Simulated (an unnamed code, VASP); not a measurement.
# GeSe2: VASP beside the unnamed code

```
Ge Se
1.0
     3.58792    0.00000    0.00000
    -1.79396    3.10723    0.00000
     0.00000    0.00000   32.00000
Ge Se
1 2
Direct
  0.00000 0.00000 0.50000
  0.33333 0.66667 0.54749
  0.66667 0.33333 0.45251
```

Alike in both runs: functional PBE; dispersion D3(BJ); k mesh 12 × 12 × 1; occupations gaussian, width 0.1 eV; no spin polarisation.

The unnamed code relaxed the structure, and its values are those at the end. VASP's run is a single point on that final structure, the one shown.

|  | VASP | unnamed code |
| --- | --- | --- |
| version | VASP 6.6.1 | unnamed code |
| potentials or method | VASP PAW PBE potentials, release 64 (Ge_d, Se) | scalar-relativistic, plane waves, PAW |
| plane-wave cutoff (eV) | 410 | 420 |
| valence electrons in the cell | 26 | 46 |

|  | VASP | unnamed code | unnamed code less VASP |
| --- | --- | --- | --- |
| gap on the k mesh at the Fermi level (eV) | none | none | - |
| rms of the force components (eV/Å) | 0.010 | 0.000 | -0.0095 |

A gap of «none» marks a metal or a gap that the smearing closes. VASP's potentials hold 26 valence electrons a cell and the unnamed code's 46, so a difference there can come from the potentials and not from the codes.

Cost of the runs:

|  | VASP | unnamed code |
| --- | --- | --- |
| wall time | not given | 187 s |
| run on | 1 core | 1 thread |
| processor | Intel Xeon (Emerald Rapids) | Intel Xeon at 2.5 GHz (Skylake/Cascade Lake) |
| launch command | `mpirun -np 1 vasp_std > vasp.out` | `dft run input.yaml --threads 1 --pin off --max-ram 2560MiB --backend cpu --events-out ev --progress --plain --runs-dir out` |

Each run was timed once on a host shared with other jobs, which can slow it. The unnamed code's time covers its whole relaxation, of 4 steps. The unnamed code was a development build.
